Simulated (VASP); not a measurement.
# Li32O15 (a cell with a defect) in VASP: relaxation of the atoms with PBE

Aim: the relaxation of the atoms of Li32O15 (a cell with a defect) with PBE.

Everything below comes from runs of VASP 6.6.1. Logs are shortened: lines on timing, memory, paths and dates and some standing lists are left out, and cuts for length are marked.

## (1) The cell of the first run

The cell holds a defect, 47 atoms: a = 8.013 Å, b = 8.013 Å, c = 8.013 Å, α = 109.47°, β = 109.47°, γ = 109.47°.

## (2) Relaxation of the atoms, PBE (atoms taken out)

INCAR

```
SYSTEM = Li32O15
ALGO     = Normal         ! electronic algorithm
EDIFF    = 1E-7           ! SCF threshold, eV
EDIFFG   = -0.025         ! ionic threshold
ENCUT    = 650            ! plane-wave cutoff, eV
GGA      = PE             ! functional
GGA_COMPAT= .FALSE.      
IBRION   = 2              ! ionic algorithm
ISIF     = 2              ! what is computed and relaxed
ISMEAR   = 0              ! smearing method
KPAR     = 2            
LASPH    = .TRUE.         ! aspherical terms in the spheres
LCHARG   = .FALSE.        ! write CHGCAR
LREAL    = Auto         
LWAVE    = .FALSE.        ! write WAVECAR
NCORE    = 2            
NELECT   = 184.0        
NELM     = 120            ! most SCF steps
NELMIN   = 4            
NSW      = 65             ! ionic steps
PREC     = Accurate       ! precision mode
SIGMA    = 0.01           ! smearing width, eV
```

KPOINTS

```
Automatic mesh
0
Gamma
  2 2 2
  0.5 0.5 0.5
```

POSCAR

```
Li32O15
1.0
    4.6262035150      4.6262035150     -4.6262035150
   -4.6262035150     -4.6262035150     -4.6262035150
   -4.6262035150      4.6262035150      4.6262035150
Li O
32 15
Direct
    0.2500000000      0.0000000000      0.0212339807
    0.5031366645      0.7512218319      0.0031366645
    0.7519148326      0.5019148326     -0.0012218319
    0.7480851674      0.0000000000      0.4968633355
   -0.0031366645      0.0000000000      0.2480851674
    0.2500000000      0.7468633355      0.2480851674
    0.4987781681      0.5019148326      0.2519148326
    0.7519148326      0.2487781681      0.2519148326
    0.0012218319      0.2531366645      0.0031366645
    0.5212339807      0.0000000000      0.7500000000
    0.7480851674      0.7468633355      0.7500000000
   -0.0212339807      0.7287660193      0.4787660193
    0.2500000000      0.4980851674      0.4968633355
    0.5031366645      0.2531366645      0.5012218319
   -0.0031366645      0.4980851674      0.7500000000
    0.2500000000      0.2712339807      0.7500000000
    0.2500000000      0.5019148326      0.0031366645
    0.5212339807      0.2712339807      0.0212339807
    0.7519148326      0.0000000000      0.0031366645
    0.7480851674      0.4980851674      0.5012218319
    0.0012218319      0.4980851674      0.2480851674
    0.2500000000      0.2531366645      0.2519148326
    0.5031366645      0.0000000000      0.2519148326
    0.7480851674      0.7512218319      0.2480851674
   -0.0031366645      0.7468633355     -0.0012218319
    0.5031366645      0.5019148326      0.7500000000
    0.7519148326      0.2531366645      0.7500000000
   -0.0031366645      0.2487781681      0.4968633355
    0.2500000000      0.0000000000      0.4787660193
    0.4987781681      0.7468633355      0.4968633355
   -0.0212339807      0.0000000000      0.7500000000
    0.2500000000      0.7287660193      0.7500000000
    0.4997379205      0.7502620795      0.7500000000
    0.7500000000      0.5000000000      0.7500000000
    0.7500000000      0.0000000000      0.2500000000
    0.0002620795      1.0000000000     -0.0002620795
    0.2500000000      0.7502620795     -0.0002620795
    0.4997379205      0.4994758409     -0.0002620795
    0.7494758409      0.2497379205     -0.0002620795
    0.0002620795      0.2497379205      0.7500000000
    0.4997379205      0.0000000000      0.5002620795
    0.7505241591      0.7502620795      0.5002620795
    0.0002620795      0.7502620795      0.2505241591
    0.2500000000      0.5000000000      0.2500000000
    0.4997379205      0.2497379205      0.2494758409
    0.0002620795      0.5005241591      0.5002620795
    0.2500000000      0.2497379205      0.5002620795
```

Potentials or basis: VASP PAW PBE potentials, release 64 (Li_sv, O).

Command:

```bash
$ cat potpaw_PBE.64/Li_sv/POTCAR potpaw_PBE.64/O/POTCAR > POTCAR
$ mpirun -np 4 vasp_std > vasp.out
```

OUTCAR:

```text
SYSTEM = Li32O15
   EDIFF = 1E-7
   EDIFFG = -0.025
   ENCUT = 650
   GGA = PE
   IBRION = 2
   ISIF = 2
   ISMEAR = 0
   LASPH = .TRUE.
   LREAL = Auto
   NELECT = 184.0
   NELM = 120
   NELMIN = 4
   NSW = 65
   PREC = Accurate

 ion  position               nearest neighbor table
   1  0.250  0.000  0.021-  45 1.95  37 1.95  36 1.95  22 2.24  23 2.24  25 2.24  18 2.51  31 2.51
                            32 2.51
   2  0.503  0.751  0.003-  35 1.98  38 2.00  37 2.02  33 2.02  32 2.24  24 2.27  19 2.30  23 2.30
                            26 2.32  17 2.32
   3  0.752  0.502  0.999-  34 1.98  43 2.00  39 2.02  38 2.02  18 2.24  25 2.27  26 2.30  27 2.30
                            24 2.32  21 2.32
   4  0.748  0.000  0.497-  35 1.98  41 2.00  40 2.02  42 2.02  31 2.24  23 2.27  28 2.30  24 2.30
                            30 2.32  27 2.32
   5  0.997  0.000  0.248-  35 1.98  36 2.00  47 2.02  43 2.02  29 2.24  19 2.27  28 2.30  24 2.30
                            22 2.32  25 2.32
   6  0.250  0.747  0.248-  44 1.98  37 2.00  41 2.02  43 2.02  29 2.24  17 2.27  21 2.30  30 2.30
                            23 2.32  25 2.32
   7  0.499  0.502  0.252-  44 1.98  42 2.00  45 2.02  38 2.02  18 2.24  30 2.27  22 2.30  17 2.30
                            24 2.32  20 2.32
   8  0.752  0.249  0.252-  35 1.98  46 2.00  45 2.02  39 2.02  18 2.24  28 2.27  23 2.30  19 2.30
                            20 2.32  21 2.32
   9  0.001  0.253  0.003-  44 1.98  39 2.00  40 2.02  36 2.02  31 2.24  21 2.27  22 2.30  17 2.30
[... 73 lines left out ...]
  46  0.000  0.501  0.500-  12 1.95  32 1.95   8 2.00  28 2.00  20 2.02  21 2.02  13 2.02  15 2.02

  47  0.250  0.250  0.500-  16 1.95  29 1.95  22 2.00  13 2.00  14 2.02  26 2.02  28 2.02   5 2.02

  LATTYP: Found a body centered cubic cell.
 ALAT       =     9.2524070300

  Lattice vectors:

 A1 = (   4.6262035150,   4.6262035150,  -4.6262035150)
 A2 = (  -4.6262035150,  -4.6262035150,  -4.6262035150)
 A3 = (  -4.6262035150,   4.6262035150,   4.6262035150)

Analysis of symmetry for initial positions (statically):
=====================================================================
 Subroutine PRICEL returns:
 Original cell was already a primitive cell.

 Routine SETGRP: Setting up the symmetry group for a
 body centered cubic supercell.

 Subroutine GETGRP returns: Found 48 space group operations
 (whereof  4 operations were pure point group operations)
 out of a pool of 48 trial point group operations.

The static configuration has the point symmetry C_2v.
 The point group associated with its full space group is O_h .

Analysis of symmetry for dynamics (positions and initial velocities):
=====================================================================
 Subroutine PRICEL returns:
 Original cell was already a primitive cell.

 Routine SETGRP: Setting up the symmetry group for a
 body centered cubic supercell.

 Subroutine GETGRP returns: Found 48 space group operations
 (whereof  4 operations were pure point group operations)
 out of a pool of 48 trial point group operations.

The dynamic configuration has the point symmetry C_2v.
 The point group associated with its full space group is O_h .

 Subroutine INISYM returns: Found 48 space group operations
 (whereof  4 operations are pure point group operations),
 and found     1 'primitive' translations

----------------------------------------------------------------------------------------

                                     Primitive cell

  volume of cell :     396.0356

  direct lattice vectors                    reciprocal lattice vectors
     4.626203515  4.626203515 -4.626203515     0.000000000  0.108079984 -0.108079984
    -4.626203515 -4.626203515 -4.626203515    -0.108079984  0.000000000 -0.108079984
    -4.626203515  4.626203515  4.626203515    -0.108079984  0.108079984  0.000000000

  length of vectors
     8.012819534  8.012819534  8.012819534     0.152848179  0.152848179  0.152848179

  position of ions in fractional coordinates (direct lattice)
     0.250000000  0.000000000  0.021233981
     0.503136664  0.751221832  0.003136664
     0.751914833  0.501914833  0.998778168
     0.748085167  0.000000000  0.496863336
[... 108 lines left out ...]

  Length of vectors
     0.076424089  0.076424089  0.076424089

  Shift w.r.t. Gamma in fractional coordinates (k-lattice)
     0.500000000  0.500000000  0.500000000

 Subroutine IBZKPT returns following result:
 ===========================================

 Found      2 irreducible k-points:

 Following reciprocal coordinates:
            Coordinates               Weight
  0.250000  0.250000  0.250000      2.000000
 -0.250000  0.250000  0.250000      6.000000
   k-points           NKPTS =      2   k-points in BZ     NKDIM =      2   number of bands    NBANDS=    116
   number of dos      NEDOS =    301   number of ions     NIONS =     47
   total plane-waves  NPLWV = 343000
   dimension x,y,z NGX =    70 NGY =   70 NGZ =   70
   dimension x,y,z NGXF=   140 NGYF=  140 NGZF=  140
   ions per type =              32  15
   NGX,Y,Z   is equivalent  to a cutoff of  14.52, 14.52, 14.52 a.u.
   NGXF,Y,Z  is equivalent  to a cutoff of  29.05, 29.05, 29.05 a.u.
 SYSTEM =  Li32O15
   PREC   = accura    normal or accurate (medium, high low for compatibility)
   ISTART =      0    job   : 0-new  1-cont  2-samecut
   ICHARG =      2    charge: 1-file 2-atom 10-const
   ISPIN  =      1    spin polarized calculation?
   LNONCOLLINEAR =      F non collinear calculations
   LSORBIT =      F    spin-orbit coupling
   LASPH  =      T    aspherical Exc in radial PAW
   ENCUT  =  650.0 eV  47.77 Ry    6.91 a.u.  16.66 16.66 16.66*2*pi/ulx,y,z
   NELM   =    120;   NELMIN=  4; NELMDL= -5     # of ELM steps
   EDIFF  = 0.1E-06   stopping-criterion for ELM
   LREAL  =      T    real-space projection
   EDIFFG = -.3E-01   stopping-criterion for IOM
   NSW    =     65    number of steps for IOM
   IBRION =      2    ionic relax: 0-MD 1-quasi-New 2-CG
   NFREE  =      1    steps in history (QN), initial steepest desc. (CG)
   ISIF   =      2    stress and relaxation
   ISYM   =      2    0-nonsym 1-usesym 2-fastsym
   POTIM  = 0.5000    time-step for ionic-motion
   TEBEG  =    0.0;   TEEND  =   0.0 temperature during run
   PSTRESS=    0.0 pullay stress
   NELECT =     184.0000    total number of electrons
   NUPDOWN=      -1.0000    fix difference up-down
   EMIN   =  10.00;   EMAX   =-10.00  energy-range for DOS
   EFERMI =   0.00;   METHOD = LEGACY
   ISMEAR =     0;   SIGMA  =   0.01  broadening in eV -4-tet -1-fermi 0-gaus
   EFERMI_NEDOS =   21; number of points for ismear=-14 and -15
   IALGO  =     38    algorithm
   IMIX   =      4    mixing-type and parameters
     AMIX     =   0.40;   BMIX     =  1.00
     AMIX_MAG =   1.60;   BMIX_MAG =  1.00
  volume/ion in A,a.u.               =       8.43        56.86
  Fermi-wavevector in a.u.,A,eV,Ry     =   1.267952  2.396081 21.874107  1.607701
  Thomas-Fermi vector in A             =   2.401072
   LORBIT       =      0    0 simple, 1 ext, 2 COOP (PROOUT), +10 PAW based schemes
   GGA     = PE    functional components
   LHFCALC =     F    Hartree Fock is set to
   AEXX    =    0.0000 exact exchange contribution
   IVDW    =     0    specifies the selected vdW correction
   LEPSILON=     F    determine dielectric tensor
   LRPA    =     F    only Hartree local field effects (RPA)
 conjugate gradient relaxation of ions
 non-spin polarized calculation
 Gauss-broadening in eV      SIGMA  =   0.01
  energy-cutoff  :      650.00
  volume of cell :      396.04
 maximum number of plane-waves:     14912
 NGX is ok and might be reduce to    70

--------------------------------------- Ionic step        1  -------------------------------------------

 number of electron     184.0000037 magnetization

 Free energy of the ion-electron system (eV)
  ---------------------------------------------------
  ext. energy  EPLUGINS =         0.00000000
  ---------------------------------------------------
  free energy    TOTEN  =      -224.84297251 eV

  energy without entropy =     -224.84297251  energy(sigma->0) =     -224.84297251

------------------------ aborting loop because EDIFF is reached ----------------------------------------

  FORCE on cell =-STRESS in cart. coord.  units (eV):
  Direction    XX          YY          ZZ          XY          YZ          ZX
  --------------------------------------------------------------------------------------
  -------------------------------------------------------------------------------------
  Total       -9.3745978     -9.3745978     -9.3745978     -0.0000000      0.0000000     -0.0000000
  in kB      -37.9253007    -37.9253007    -37.9253007     -0.0000000      0.0000000     -0.0000000
  external PRESSURE =     -37.9253007 kB  Pullay stress =       0.0000000 kB
[... 554 lines left out ...]
--------------------------------------- Ionic step        8  -------------------------------------------

 number of electron     184.0000014 magnetization

 Free energy of the ion-electron system (eV)
  ---------------------------------------------------
  ext. energy  EPLUGINS =         0.00000000
  ---------------------------------------------------
  free energy    TOTEN  =      -225.35277432 eV

  energy without entropy =     -225.35277432  energy(sigma->0) =     -225.35277432

 E-fermi :   1.1984     XC(G=0):  -9.4526

 val. band max:        1.0323204671   @ k =   0.2500   0.2500   0.2500
 cond. band min:       4.0452420636   @ k =  -0.2500   0.2500   0.2500
 fundamental gap:      3.0129215965
 Fermi energy:         1.1984391262

 k-point     1 :       0.2500    0.2500    0.2500
  band No.  band energies     occupation
      1     -41.8096      2.00000
      2     -41.7930      2.00000
      3     -41.7930      2.00000
      4     -41.7930      2.00000
      5     -41.7735      2.00000
      6     -41.7735      2.00000
[... 96 lines left out ...]
    103       8.1286      0.00000
    104       8.1610      0.00000

 k-point     2 :      -0.2500    0.2500    0.2500
  band No.  band energies     occupation
      1     -41.8134      2.00000
      2     -41.7926      2.00000
      3     -41.7922      2.00000
      4     -41.7922      2.00000
      5     -41.7731      2.00000
      6     -41.7731      2.00000
[... 96 lines left out ...]
    103       8.6412      0.00000
    104       8.9581      0.00000
 [bands above 104 left out]

------------------------ aborting loop because EDIFF is reached ----------------------------------------

  FORCE on cell =-STRESS in cart. coord.  units (eV):
  Direction    XX          YY          ZZ          XY          YZ          ZX
  --------------------------------------------------------------------------------------
  -------------------------------------------------------------------------------------
  Total       -7.5491464     -7.5491464     -7.5491464      0.0000000     -0.0000000      0.0000000
  in kB      -30.5403657    -30.5403657    -30.5403657      0.0000000     -0.0000000      0.0000000
  external PRESSURE =     -30.5403657 kB  Pullay stress =       0.0000000 kB
[... 62 lines left out ...]
  FREE ENERGIE OF THE ION-ELECTRON SYSTEM (eV)
  ---------------------------------------------------
  free  energy   TOTEN  =      -225.3527743239 eV

  energy  without entropy=     -225.3527743239  energy(sigma->0) =     -225.35277432

 reached required accuracy - stopping structural energy minimisation
```

Wall time 20 min (4 MPI ranks of AMD EPYC 7R43 (Zen 3), shared host); peak memory 0.46 GiB.

What came out:

```
Free energy                  : -225.3528 eV
Energy gained by relaxing    : 10.8 meV/atom
Ionic steps                  : 8
Largest force after relaxing : 0.004 eV/Å
```

Forces on the atoms (eV/Å):
```
Li  -0.001  0.001  0.001
Li   0.002 -0.004  0.002
Li  -0.002  0.002  0.004
Li  -0.002  0.004  0.002
Li   0.002  0.004 -0.002
Li  -0.004 -0.002 -0.002
Li   0.004  0.002 -0.002
Li  -0.002 -0.004 -0.002
Li   0.004 -0.002  0.002
Li   0.001  0.001 -0.001
Li  -0.002 -0.002 -0.004
Li   0.001 -0.001  0.001
Li  -0.004  0.002  0.002
Li   0.002 -0.002  0.004
Li   0.002  0.002 -0.004
Li  -0.001 -0.001 -0.001
Li   0.004 -0.002 -0.002
Li  -0.001  0.001 -0.001
Li   0.002 -0.004 -0.002
Li   0.002 -0.002 -0.004
Li  -0.004 -0.002  0.002
Li   0.004  0.002  0.002
Li  -0.002 -0.004  0.002
Li   0.002  0.004  0.002
Li  -0.002  0.002 -0.004
Li  -0.002 -0.002  0.004
Li   0.002  0.002  0.004
Li  -0.002  0.004 -0.002
Li   0.001 -0.001 -0.001
Li  -0.004  0.002 -0.002
Li  -0.001 -0.001  0.001
Li   0.001  0.001  0.001
O    0.001  0.001  0.000
O    0.000  0.000  0.000
O    0.000  0.000  0.000
O   -0.001  0.000  0.001
O    0.000  0.001  0.001
O   -0.001  0.000 -0.001
O    0.000  0.001 -0.001
O   -0.001 -0.001  0.000
O    0.001  0.000 -0.001
O    0.000 -0.001  0.001
O    0.001 -0.001  0.000
O    0.000  0.000  0.000
O   -0.001  0.001  0.000
O    0.001  0.000  0.001
O    0.000 -0.001 -0.001
```

The path:
| step | energy change (eV) | largest force (eV/Å) | pressure (GPa) |
| --- | --- | --- | --- |
| 1 | 0.0000 | 0.8700 | -3.79 |
| 2 | -0.3409 | 0.4869 | -3.54 |
| 3 | -0.4229 | 0.2157 | -3.27 |
| 4 | -0.4655 | 0.1409 | -3.22 |
| 5 | -0.4991 | 0.0854 | -3.09 |
| 6 | -0.5079 | 0.0318 | -3.07 |
| 7 | -0.5088 | 0.0286 | -3.06 |
| 8 | -0.5098 | 0.0042 | -3.05 |

Final structure:
```
CELL_PARAMETERS angstrom
4.62620 4.62620 -4.62620
-4.62620 -4.62620 -4.62620
-4.62620 4.62620 4.62620
ATOMIC_POSITIONS crystal
Li 0.25000 0.00000 0.03737
Li 0.50561 0.75297 0.00561
Li 0.75264 0.50264 0.99703
Li 0.74736 0.00000 0.49439
Li 0.99439 0.00000 0.24736
Li 0.25000 0.74439 0.24736
Li 0.49703 0.50264 0.25264
Li 0.75264 0.24703 0.25264
Li 0.00297 0.25561 0.00561
Li 0.53737 0.00000 0.75000
Li 0.74736 0.74439 0.75000
Li 0.96263 0.71263 0.46263
Li 0.25000 0.49736 0.49439
Li 0.50561 0.25561 0.50297
Li 0.99439 0.49736 0.75000
Li 0.25000 0.28737 0.75000
Li 0.25000 0.50264 0.00561
Li 0.53737 0.28737 0.03737
Li 0.75264 0.00000 0.00561
Li 0.74736 0.49736 0.50297
Li 0.00297 0.49736 0.24736
Li 0.25000 0.25561 0.25264
Li 0.50561 0.00000 0.25264
Li 0.74736 0.75297 0.24736
Li 0.99439 0.74439 0.99703
Li 0.50561 0.50264 0.75000
Li 0.75264 0.25561 0.75000
Li 0.99439 0.24703 0.49439
Li 0.25000 0.00000 0.46263
Li 0.49703 0.74439 0.49439
Li 0.96263 0.00000 0.75000
Li 0.25000 0.71263 0.75000
O 0.49856 0.75144 0.75000
O 0.75000 0.50000 0.75000
O 0.75000 0.00000 0.25000
O 0.00144 0.00000 0.99856
O 0.25000 0.75144 0.99856
O 0.49856 0.49711 0.99856
O 0.74711 0.24856 0.99856
O 0.00144 0.24856 0.75000
O 0.49856 0.00000 0.50144
O 0.75289 0.75144 0.50144
O 0.00144 0.75144 0.25289
O 0.25000 0.50000 0.25000
O 0.49856 0.24856 0.24711
O 0.00144 0.50289 0.50144
O 0.25000 0.24856 0.50144
```

Levels at points of the mesh, in eV from the Fermi level:
```tsv
k point	band 88	band 89	band 90	band 91	band 92	band 93	band 94	band 95	band 96	band 97
(0.25, 0.25, 0.25)	-0.17	-0.17	-0.17	-0.17	-0.17	2.90	6.02	6.02	6.02	6.67
```

Caveat: the cell carries a net charge on a neutralising background, which shifts energy and pressure; the cell differs from its parent crystal (atoms taken out); the cell is charged against a uniform background, so pressure and absolute levels hang on convention.
